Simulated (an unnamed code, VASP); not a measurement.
**ZnS in VASP and in the unnamed code**

File INCAR:

```
PREC = Accurate
ENCUT = 400
EDIFF = 1E-8
ISMEAR = -1
SIGMA = 0.03
LREAL = F
LASPH = T
NELM = 120
ALGO = Normal
ISIF = 2
LWAVE = F
LCHARG = F
GGA = PE
LEFG = T
NBANDS = 26
GGA_COMPAT = F
```

File KPOINTS:

```
regular mesh
0
Gamma
  8 8 5
```

File POSCAR:

```
ZnS
1.0
    3.9253287450      0.0000000000      0.0000000000
   -1.9626643725      3.3994344114      0.0000000000
    0.0000000000      0.0000000000      6.2340000000
Zn S
2 2
Direct
    0.3333333333      0.6666666667      0.0000000000
    0.6666666667      0.3333333333      0.5000000000
    0.3333333333      0.6666666667      0.3850000000
    0.6666666667      0.3333333333      0.8850000000
```

Input for the unnamed code:

```yaml
crystal:
  lattice:
    - [3.925328745, 0.0, 0.0]
    - [-1.9626643725, 3.3994344114, 0.0]
    - [0.0, 0.0, 6.234]
  atoms:
    - { symbol: Zn, position: [0.3333333333, 0.6666666667, 0.0] }
    - { symbol: Zn, position: [0.6666666667, 0.3333333333, 0.5] }
    - { symbol: S, position: [0.3333333333, 0.6666666667, 0.385] }
    - { symbol: S, position: [0.6666666667, 0.3333333333, 0.885] }
kpoints:
  mp_grid: { grid: [8, 8, 5] }
scf:
  occupations: { method: fermi_dirac, width: 0.03 }
hamiltonian:
  xc: pbe
  pseudopotentials: { kind: all_electron, datasets: crystal }
output:
  forces: true
  stress: true
  eigenvalues: true
  efg: { contact_densities: true }
```

Change from the starting cell: equal xx and yy strain of +3 %, crystal datasets.

Alike in both runs: task electric field gradients; functional PBE; k mesh 8 × 8 × 5; occupations fermi-dirac, width 0.03 eV; no spin polarisation.

|  | VASP | unnamed code |
| --- | --- | --- |
| version | VASP 6.6.1 | unnamed code |
| potentials or method | VASP PAW PBE potentials, release 64 (Zn, S), cutoff 400 eV | all-electron PAW with datasets made for the crystal, scalar-relativistic |

The unnamed code gave:

```
gap on the k mesh at the Fermi level (eV)                     : 1.93
pressure (GPa)                                                : -1.9
traceless stress, the component that is largest in VASP (GPa) : 1.26
rms of the force components (eV/Å)                            : 0.084
size of Vzz on the site where it differs most (V/Å²)          : 11.2
```

Task: What did VASP give for the same quantities?

Result: gap on the k mesh at the Fermi level (eV): 1.92; pressure (GPa): -2.0; traceless stress, the component that is largest in VASP (GPa): 1.26; rms of the force components (eV/Å): 0.084; size of Vzz on the site where it differs most (V/Å²): 11.0.

Atom by atom the forces differ by 0.000 eV/Å (rms over components). The unnamed code ran all-electron here, and VASP with PAW potentials.

Run times:

- unnamed code: 15 s of wall time on 1 thread of an Arm Neoverse V2, started by `dft run input.yaml --threads 1 --pin off --max-ram 4096MiB --backend cpu --events-out ev --progress --plain --runs-dir out`.

Each run was timed once on a host shared with other jobs, which can slow it. A time includes anything else that the run computed. The unnamed code was a development build. These times show the scale of the cost.
